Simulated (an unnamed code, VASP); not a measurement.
MgPd: VASP beside the unnamed code

```xyz
2
Lattice="3.1600 0.0000 0.0000 0.0000 3.1600 0.0000 0.0000 0.0000 3.1600" Properties=species:S:1:pos:R:3 pbc="T T T"
Mg    0.0952    0.2404    0.0219
Pd    1.5647    1.6759    1.5567
```

Alike in both runs: task single point; functional LDA; k mesh 6 × 6 × 6; no spin polarisation.

```csv
,VASP,unnamed code
version,VASP 6.6.1,unnamed code
potentials or method,"VASP PAW LDA potentials, release 64 (Mg, Pd), cutoff 520 eV","plane waves, PAW"
occupations,"fermi-dirac, width 0.1 eV",fermi-dirac
valence electrons in the cell,12,28
```

|  | VASP | unnamed code | unnamed code less VASP |
| --- | --- | --- | --- |
| pressure (GPa) | -4.2 | -3.9 | +0.27 |
| traceless stress, the component that is largest in VASP (GPa) | 1.05 | 1.04 | -0.007 |
| rms of the force components (eV/Å) | 0.442 | 0.439 | -0.0036 |

LDA's correlation is that of Perdew and Zunger in VASP and of Perdew and Wang (1992) in the unnamed code. Atom by atom the forces differ by 0.004 eV/Å (rms over components). VASP's potentials hold 12 valence electrons a cell and the unnamed code's 28, so a difference there can come from the potentials and not from the codes. The unnamed code's warnings: stress scf threshold loose.
